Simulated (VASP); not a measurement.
A run of VASP 6.6.1 is set up as follows.

Contents of POSCAR:

```
GaN
1.0
    0.0000000000      2.2489367689      2.2489367689
    2.2489367689      0.0000000000      2.2489367689
    2.2489367689      2.2489367689      0.0000000000
Ga N
1 1
Direct
   -0.0013399330      0.0013399330     -0.0013399330
    0.7566698185      0.7433301815      0.7566698185
```

Contents of INCAR.step1:

```
PREC = Accurate
ENCUT = 520
ISMEAR = 0
SIGMA = 0.05
LREAL = F
LASPH = T
NELM = 100
NBANDS = 16
GGA = PE
ALGO = Normal
EDIFF = 1E-4
LWAVE = T
LCHARG = F
```

The input INCAR.step2:

```
PREC = Accurate
ENCUT = 520
EDIFF = 1E-6
ISMEAR = 0
SIGMA = 0.05
LREAL = F
LASPH = T
NELM = 100
ALGO = Normal
ISIF = 2
LWAVE = F
LCHARG = F
METAGGA = R2SCAN
LMIXTAU = T
NBANDS = 16
ISTART = 1
```

KPOINTS

```
regular mesh
0
Gamma
  10 10 10
```

Potentials or basis: VASP PAW PBE potentials, release 64 (Ga_d, N).

The run is started by

```sh
$ cat potpaw_PBE.64/Ga_d/POTCAR potpaw_PBE.64/N/POTCAR > POTCAR
$ cp INCAR.step1 INCAR
$ mpirun -np 1 vasp_std > vasp.out
$ cp INCAR.step2 INCAR
$ mpirun -np 1 vasp_std > vasp.out
```

Problem. Estimate the band gap on the k mesh.

Solution. 2.09 eV.

Problem. Estimate the largest force.

Solution. 0.470 eV/Å.

Problem. What does it give for the pressure?

Solution. 1.2 GPa.

Forces in eV/Å, atoms in the order of the input:
```
Ga   0.000  0.470  0.000
N    0.000 -0.470  0.000
```

Caveat: the cell differs from its parent crystal (atoms displaced along a vibrational mode); the PAW data sets were made with another functional, which shifts forces and pressure a little.

Cost: the r2SCAN single point behind this (2 atoms in its input) took 2 min of wall time on one MPI rank of Intel Xeon Platinum 8259CL (Skylake/Cascade Lake). The host was shared, so the time is rough.
